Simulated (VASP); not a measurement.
# TiSi (P1) in VASP: notebook

Runs on TiSi. Level: LDA. Tasks: single point.

Everything below comes from runs of VASP 6.6.1. Logs are shortened: lines on timing, memory, paths and dates and some standing lists are left out, and cuts for length are marked.

## (1) The cell of the first run

The typed cell holds 2 atoms: a = 3.799 Å, b = 2.800 Å, c = 2.800 Å, α = 80.36°, β = 90.00°, γ = 90.00°.

## (2) Single point, LDA

File INCAR:

```
SYSTEM = TiSi
PREC     = Accurate       ! precision mode
ENCUT    = 500            ! plane-wave cutoff, eV
EDIFF    = 1E-6           ! SCF threshold, eV
ISMEAR   = -1             ! smearing method
SIGMA    = 0.1            ! smearing width, eV
LREAL    = .False.        ! projectors in reciprocal space
LASPH    = .True.         ! aspherical terms in the spheres
NELM     = 120            ! most SCF steps
ALGO     = Normal         ! electronic algorithm
ISIF     = 2              ! what is computed and relaxed
LWAVE    = .False.        ! write WAVECAR
LCHARG   = .True.         ! write CHGCAR
LELF     = .True.         ! ELF
LVHAR    = .True.       
NBANDS   = 15             ! bands
GGA_COMPAT= .False.
```

File KPOINTS:

```
regular mesh
0
Gamma
  4 5 5
  0 0 0
```

File POSCAR:

```
TiSi
1.0
    3.7989490000      0.0000000000      0.0000000000
    0.0000000000      1.8066970000      2.1394810000
    0.0000000000     -1.8066970000      2.1394810000
Ti Si
1 1
Direct
    0.0027480438      0.0171964972      0.0293468814
    0.5069570713      0.5430274906      0.5557584411
```

Potentials or basis: VASP PAW LDA potentials, release 64 (Ti_sv, Si).

Launch:

```console
> cat potpaw_LDA.64/Ti_sv/POTCAR potpaw_LDA.64/Si/POTCAR > POTCAR
> mpirun -np 1 vasp_std > vasp.out
```

OUTCAR:

```text
SYSTEM = TiSi
   PREC = Accurate
   ENCUT = 500
   EDIFF = 1E-6
   ISMEAR = -1
   LREAL = .False.
   LASPH = .True.
   NELM = 120
   ISIF = 2

 ion  position               nearest neighbor table
   1  0.003  0.017  0.029-   2 2.61   2 2.61   2 2.63   2 2.64   2 2.77   2 2.79   2 2.94   2 2.96

   2  0.507  0.543  0.556-   1 2.61   1 2.61   1 2.63   1 2.64   1 2.77   1 2.79   1 2.94   1 2.96

  LATTYP: Found a base centered orthorhombic cell.
 ALAT       =     3.6133940000
 B/A-ratio  =     1.1841946934
 C/A-ratio  =     1.0513519976

  Lattice vectors:

 A1 = (   0.0000000000,   1.8066970000,  -2.1394810000)
 A2 = (   0.0000000000,   1.8066970000,   2.1394810000)
 A3 = (   3.7989490000,   0.0000000000,   0.0000000000)

Analysis of symmetry for initial positions (statically):
=====================================================================
 Subroutine PRICEL returns:
 Original cell was already a primitive cell.

 Routine SETGRP: Setting up the symmetry group for a
 base centered orthorhombic supercell.

 Subroutine GETGRP returns: Found  1 space group operations
 (whereof  1 operations were pure point group operations)
 out of a pool of  8 trial point group operations.

The static configuration has the point symmetry C_1 .

Analysis of symmetry for dynamics (positions and initial velocities):
=====================================================================
 Subroutine PRICEL returns:
 Original cell was already a primitive cell.

 Routine SETGRP: Setting up the symmetry group for a
 base centered orthorhombic supercell.

 Subroutine GETGRP returns: Found  1 space group operations
 (whereof  1 operations were pure point group operations)
 out of a pool of  8 trial point group operations.

The dynamic configuration has the point symmetry C_1 .

 Subroutine INISYM returns: Found  1 space group operations
 (whereof  1 operations are pure point group operations),
 and found     1 'primitive' translations

----------------------------------------------------------------------------------------

                                     Primitive cell

  volume of cell :      29.3689

  direct lattice vectors                    reciprocal lattice vectors
     3.798949000  0.000000000  0.000000000     0.263230699  0.000000000  0.000000000
     0.000000000  1.806697000  2.139481000     0.000000000  0.276748121  0.233701538
     0.000000000 -1.806697000  2.139481000     0.000000000 -0.276748121  0.233701538

  length of vectors
     3.798949000  2.800273736  2.800273736     0.263230699  0.362223593  0.362223593

  position of ions in fractional coordinates (direct lattice)
     0.002748044  0.017196497  0.029346881
     0.506957071  0.543027491  0.555758441

  ion indices of the primitive-cell ions
   primitive index   ion index
                 1           1
                 2           2

----------------------------------------------------------------------------------------

 KPOINTS: regular mesh

Automatic generation of k-mesh.
 Grid dimensions read from file:
 generate k-points for:    4    5    5

 Generating k-lattice:

  Cartesian coordinates                     Fractional coordinates (reciprocal lattice)
     0.065807675  0.000000000  0.000000000     0.250000000  0.000000000  0.000000000
     0.000000000  0.055349624  0.046740308     0.000000000  0.200000000  0.000000000
     0.000000000 -0.055349624  0.046740308     0.000000000  0.000000000  0.200000000

  Length of vectors
     0.065807675  0.072444719  0.072444719

  Shift w.r.t. Gamma in fractional coordinates (k-lattice)
     0.000000000  0.000000000  0.000000000

 Subroutine IBZKPT returns following result:
 ===========================================

 Found     51 irreducible k-points:

 Following reciprocal coordinates:
            Coordinates               Weight
  0.000000  0.000000  0.000000      1.000000
  0.250000  0.000000  0.000000      2.000000
  0.500000  0.000000  0.000000      1.000000
  0.000000  0.200000  0.000000      2.000000
  0.000000 -0.000000 -0.200000      2.000000
  0.250000  0.200000  0.000000      2.000000
[... 16 lines left out ...]
  0.500000  0.200000  0.200000      2.000000
  0.000000  0.400000  0.200000      2.000000
 [... further k-points ...]
   k-points           NKPTS =     51   k-points in BZ     NKDIM =     51   number of bands    NBANDS=     15
   number of dos      NEDOS =    301   number of ions     NIONS =      2
   total plane-waves  NPLWV =  11200
   dimension x,y,z NGX =    28 NGY =   20 NGZ =   20
   dimension x,y,z NGXF=    56 NGYF=   40 NGZF=   40
   ions per type =               1   1
   NGX,Y,Z   is equivalent  to a cutoff of  12.25, 11.87, 11.87 a.u.
   NGXF,Y,Z  is equivalent  to a cutoff of  24.51, 23.75, 23.75 a.u.
 SYSTEM =  TiSi
   PREC   = accura    normal or accurate (medium, high low for compatibility)
   ISTART =      0    job   : 0-new  1-cont  2-samecut
   ICHARG =      2    charge: 1-file 2-atom 10-const
   ISPIN  =      1    spin polarized calculation?
   LNONCOLLINEAR =      F non collinear calculations
   LSORBIT =      F    spin-orbit coupling
   LASPH  =      T    aspherical Exc in radial PAW
   ENCUT  =  500.0 eV  36.75 Ry    6.06 a.u.   6.93  5.11  5.11*2*pi/ulx,y,z
   NELM   =    120;   NELMIN=  2; NELMDL= -5     # of ELM steps
   EDIFF  = 0.1E-05   stopping-criterion for ELM
   LREAL  =      F    real-space projection
   EDIFFG = 0.1E-04   stopping-criterion for IOM
   NSW    =      0    number of steps for IOM
   IBRION =     -1    ionic relax: 0-MD 1-quasi-New 2-CG
   NFREE  =      0    steps in history (QN), initial steepest desc. (CG)
   ISIF   =      2    stress and relaxation
   ISYM   =      2    0-nonsym 1-usesym 2-fastsym
   POTIM  = 0.5000    time-step for ionic-motion
   TEBEG  =    0.0;   TEEND  =   0.0 temperature during run
   PSTRESS=    0.0 pullay stress
   NELECT =      16.0000    total number of electrons
   NUPDOWN=      -1.0000    fix difference up-down
   EMIN   =  10.00;   EMAX   =-10.00  energy-range for DOS
   EFERMI =   0.00;   METHOD = LEGACY
   ISMEAR =    -1;   SIGMA  =   0.10  broadening in eV -4-tet -1-fermi 0-gaus
   EFERMI_NEDOS =   21; number of points for ismear=-14 and -15
   IALGO  =     38    algorithm
   IMIX   =      4    mixing-type and parameters
     AMIX     =   0.40;   BMIX     =  1.00
     AMIX_MAG =   1.60;   BMIX_MAG =  1.00
  volume/ion in A,a.u.               =      14.68        99.10
  Fermi-wavevector in a.u.,A,eV,Ry     =   1.337065  2.526686 24.323706  1.787742
  Thomas-Fermi vector in A             =   2.465642
   LORBIT       =      0    0 simple, 1 ext, 2 COOP (PROOUT), +10 PAW based schemes
   GGA     = CA    functional components
   LHFCALC =     F    Hartree Fock is set to
   AEXX    =    0.0000 exact exchange contribution
   IVDW    =     0    specifies the selected vdW correction
   LEPSILON=     F    determine dielectric tensor
   LRPA    =     F    only Hartree local field effects (RPA)
 non-spin polarized calculation
  energy-cutoff  :      500.00
  volume of cell :       29.37
 maximum number of plane-waves:       760
   NGX = 13   NGY = 11   NGZ = 11

 number of electron      16.0000002 magnetization

 Free energy of the ion-electron system (eV)
  ---------------------------------------------------
  ext. energy  EPLUGINS =         0.00000000
  ---------------------------------------------------
  free energy    TOTEN  =       -15.68277678 eV

  energy without entropy =      -15.62556568  energy(sigma->0) =      -15.65417123

 E-fermi :   9.7788     XC(G=0): -11.9085

 val. band max:        9.7477078919   @ k =   0.2500  -0.4000  -0.2000
 cond. band min:       9.7864761707   @ k =   0.0000   0.4000   0.4000
 fundamental gap:      0.0387682788
 Fermi energy:         9.7788338140

 k-point     1 :       0.0000    0.0000    0.0000
  band No.  band energies     occupation
      1     -46.1345      2.00000
      2     -22.9124      2.00000
      3     -22.5172      2.00000
      4     -22.4201      2.00000
      5      -1.6753      2.00000
      6       7.5290      2.00000
      7       8.3725      2.00000
      8       8.7974      1.99989
      9      11.4993      0.00000
     10      12.1688      0.00000
     11      12.6182      0.00000
     12      15.0383      0.00000
     13      15.8410      0.00000
     14      16.3209      0.00000
     15      18.4736      0.00000

 k-point     2 :       0.2500    0.0000    0.0000
  band No.  band energies     occupation
      1     -46.1335      2.00000
      2     -22.9348      2.00000
      3     -22.5162      2.00000
      4     -22.4193      2.00000
      5      -1.1183      2.00000
      6       5.1881      2.00000
      7       8.9382      1.99955
      8       9.8059      0.86530
      9      10.8783      0.00003
     10      11.8247      0.00000
     11      12.6616      0.00000
     12      16.4537      0.00000
     13      16.7497      0.00000
     14      17.6991      0.00000
     15      17.9560      0.00000

 k-point     3 :       0.5000    0.0000    0.0000
  band No.  band energies     occupation
      1     -46.1326      2.00000
      2     -22.9570      2.00000
      3     -22.5152      2.00000
      4     -22.4185      2.00000
      5      -0.3103      2.00000
      6       3.5267      2.00000
      7       9.0912      1.99794
      8      10.4447      0.00256
      9      10.4619      0.00216
     10      11.5515      0.00000
     11      12.7077      0.00000
     12      16.9284      0.00000
     13      17.7612      0.00000
     14      18.3434      0.00000
     15      19.0532      0.00000
[... 343 lines left out ...]
 k-point    23 :       0.5000    0.2000    0.2000
  band No.  band energies     occupation
      1     -46.0861      2.00000
      2     -22.9050      2.00000
      3     -22.6428      2.00000
      4     -22.6205      2.00000
      5       0.6675      2.00000
      6       4.8412      2.00000
      7       8.7177      1.99995
      8      10.1618      0.04252
      9      10.9640      0.00001
     10      11.0799      0.00000
     11      11.3725      0.00000
     12      13.9999      0.00000
     13      15.6880      0.00000
     14      20.0071      0.00000
     15      20.3389      0.00000

 k-point    24 :       0.0000    0.4000    0.2000
  band No.  band energies     occupation
      1     -46.0490      2.00000
      2     -22.9346      2.00000
      3     -22.8281      2.00000
      4     -22.6079      2.00000
      5       1.5089      2.00000
      6       6.0846      2.00000
      7       7.8024      2.00000
      8       9.7114      1.32498
      9       9.8505      0.65616
     10      10.7711      0.00010
     11      13.2086      0.00000
     12      14.6760      0.00000
     13      15.4697      0.00000
     14      16.2625      0.00000
     15      18.6076      0.00000

 [... further k-points ...]

------------------------ aborting loop because EDIFF is reached ----------------------------------------

  FORCE on cell =-STRESS in cart. coord.  units (eV):
  Direction    XX          YY          ZZ          XY          YZ          ZX
  --------------------------------------------------------------------------------------
  -------------------------------------------------------------------------------------
  Total       -1.7747166     -1.0626530     -1.1846848     -0.0004052      0.0002098      0.0287615
  in kB      -96.8171705    -57.9715426    -64.6288155     -0.0221032      0.0114433      1.5690447
  external PRESSURE =     -73.1391762 kB  Pullay stress =       0.0000000 kB

 VOLUME and BASIS-vectors are now :
 -----------------------------------------------------------------------------
  energy-cutoff  :      500.00
  volume of cell :       29.37
      direct lattice vectors                 reciprocal lattice vectors
     3.798949000  0.000000000  0.000000000     0.263230699  0.000000000  0.000000000
     0.000000000  1.806697000  2.139481000     0.000000000  0.276748121  0.233701538
     0.000000000 -1.806697000  2.139481000     0.000000000 -0.276748121  0.233701538

 POSITION                                       TOTAL-FORCE (eV/Angst)
 -----------------------------------------------------------------------------------
      0.01044     -0.02195      0.09958         0.114929     -0.006126      0.066356
      1.92590     -0.02300      2.35083        -0.114929      0.006126     -0.066356
 -----------------------------------------------------------------------------------
    total drift:                               -0.000260      0.000060     -0.000204

  FREE ENERGIE OF THE ION-ELECTRON SYSTEM (eV)
  ---------------------------------------------------
  free  energy   TOTEN  =       -15.6827767807 eV

  energy  without entropy=      -15.6255656756  energy(sigma->0) =      -15.65417123
```

Run time: 24 s. Hardware: 1 thread of Intel Xeon 8481C, shared host; peak memory 0.14 GiB.

What came out:

- Free energy: -15.6828 eV
- Pressure: -7.3 GPa
- Largest force: 0.133 eV/Å
- Band gap on the k mesh: zero (bands 8 and 9 overlap by 1.15 eV)

Forces on the atoms (eV/Å):
```
Ti   0.115 -0.006  0.066
Si  -0.115  0.006 -0.066
```

Levels at points of the mesh, in eV from the Fermi level:
```csv
k point,band 5,band 6,band 7,band 8,band 9,band 10,band 11,band 12
"(0.00, 0.00, 0.00)",-11.45,-2.25,-1.41,-0.98,1.72,2.39,2.84,5.26
"(0.50, 0.00, 0.00)",-10.09,-6.25,-0.69,0.67,0.68,1.77,2.93,7.15
```

Caveat: the k points lie up to 0.46 Å⁻¹ apart, too coarse for converged energies and pressures of a metal.

[end of part 1 of 3]

The gap in the log of VASP goes by the Fermi energy; the results here count the filled bands.